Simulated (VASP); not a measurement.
A run of VASP 6.6.1 is set up as follows.

Contents of POSCAR:

```
InP
1.0
    0.0000000000      2.9537876370      2.9537876370
    2.9537876370      0.0000000000      2.9537876370
    2.9537876370      2.9537876370      0.0000000000
In P
1 1
Direct
    0.0000000000      0.0000000000      0.0000000000
    0.2500000000      0.2500000000      0.2500000000
```

INCAR.step1

```
PREC     = Accurate       # precision mode
ENCUT    = 500            # plane-wave cutoff, eV
EDIFF    = 1E-8           # SCF threshold, eV
ISMEAR   = 0              # smearing method
SIGMA    = 0.01           # smearing width, eV
LREAL    = F              # projectors in reciprocal space
LASPH    = T              # aspherical terms in the spheres
NELM     = 80             # most SCF steps
ALGO     = Normal         # electronic algorithm
LWAVE    = T              # write WAVECAR
LCHARG   = F              # write CHGCAR
GGA      = PE             # functional
```

Contents of INCAR.step2:

```
PREC     = Accurate       # precision mode
ENCUT    = 500            # plane-wave cutoff, eV
EDIFF    = 1E-8           # SCF threshold, eV
ISMEAR   = 0              # smearing method
SIGMA    = 0.01           # smearing width, eV
LREAL    = F              # projectors in reciprocal space
LASPH    = T              # aspherical terms in the spheres
NELM     = 1              # most SCF steps
ALGO     = Exact          # electronic algorithm
LWAVE    = T              # write WAVECAR
LCHARG   = F              # write CHGCAR
GGA      = PE             # functional
NBANDS   = 224            # bands
LOPTICS  = T              # frequency-dependent dielectric function
ISTART   = 1
```

The input INCAR.step3:

```
PREC     = Accurate       # precision mode
ENCUT    = 500            # plane-wave cutoff, eV
EDIFF    = 1E-8           # SCF threshold, eV
ISMEAR   = 0              # smearing method
SIGMA    = 0.01           # smearing width, eV
LREAL    = F              # projectors in reciprocal space
LASPH    = T              # aspherical terms in the spheres
ALGO     = EVGW0          # electronic algorithm
LWAVE    = F              # write WAVECAR
LCHARG   = F              # write CHGCAR
GGA      = PE             # functional
NELMGW   = 1            
NBANDS   = 224            # bands
ENCUTGW  = 150.0          # cutoff of the response function
NOMEGA   = 96             # frequency points
PRECFOCK = Fast         
ISTART   = 1            
NBANDSGW = 17           
OMEGAMAX = 20
```

The input KPOINTS:

```
regular mesh
0
Gamma
  4 4 4
```

Potentials or basis: VASP PAW PBE potentials, release 64 (In_d_GW, P_GW).

The run is started by

```console
$ cat potpaw_PBE.64/In_d_GW/POTCAR potpaw_PBE.64/P_GW/POTCAR > POTCAR
$ cp INCAR.step1 INCAR
$ mpirun -np 1 vasp_std > vasp.out
$ cp INCAR.step2 INCAR
$ mpirun -np 1 vasp_std > vasp.out
$ cp INCAR.step3 INCAR
$ mpirun -np 1 vasp_std > vasp.out
```

(1) What does it give for the quasiparticle gap?

(2) What does it give for the least direct quasiparticle gap?

(3) What does it give for the least direct gap of the starting levels on the mesh?

(4) Estimate the band gap of the starting levels on the mesh.

Results:

(1) 1.08 eV.

(2) 1.08 eV.

(3) 0.57 eV.

(4) 0.57 eV.

Caveat: the k points lie up to 0.46 Å⁻¹ apart; bands, screening cutoff and mesh are small and nothing is extrapolated, so the quasiparticle values aren't converged; spin-orbit coupling is left out, which moves the levels of the heavy elements.

Cost: the VASP run behind this (2 atoms in its input) took 11 min of wall time on one MPI rank of Intel Xeon Platinum 8375C (Ice Lake). The host was shared with other jobs.
